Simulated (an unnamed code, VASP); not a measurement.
## One calculation of Pd, two programs

```xyz
4
Lattice="2.7094 0.0000 0.0000 -1.3547 2.3464 0.0000 0.0000 0.0000 8.9345" Properties=species:S:1:pos:R:3 pbc="T T T"
Pd    1.3547    2.3464    0.0000
Pd    2.7094    0.0000    4.4672
Pd    0.0000    1.5643    2.2336
Pd    1.3547    0.7821    6.7008
```

Alike in both runs: task single point; functional LDA; k mesh 15 × 15 × 4; occupations fermi-dirac, width 0.1 eV; no spin polarisation.

|  | VASP | unnamed code |
| --- | --- | --- |
| version | VASP 6.6.1 | unnamed code |
| potentials or method | VASP PAW LDA potentials, release 64 (Pd), cutoff 520 eV | plane waves (420 eV) with PAW, scalar-relativistic |
| valence electrons in the cell | 40 | 72 |

The unnamed code gave:

* pressure (GPa): 0.0
* traceless stress, the component that is largest in VASP (GPa): -0.10

Q: Which values does VASP return?

A: Pressure (GPa): 0.2; traceless stress, the component that is largest in VASP (GPa): -0.13.

LDA's correlation is that of Perdew and Zunger in VASP and of Perdew and Wang (1992) in the unnamed code. VASP's potentials hold 40 valence electrons a cell and the unnamed code's 72, so a difference there can come from the potentials and not from the codes.

How long it took:

|  | VASP | unnamed code |
| --- | --- | --- |
| wall time | not given | 1.7 s |
| run on | 1 core | 2 threads |
| processor | Intel Xeon 6975P-C (Granite Rapids) | Intel Xeon 6975P-C (Granite Rapids) |
| launch command | `mpirun -np 1 vasp_std > vasp.out` | not recorded |

Each time is that of a single run on a host shared with other jobs, which can slow it. A time includes anything else that the run computed. The unnamed code was a development build. These times show the scale of the cost.
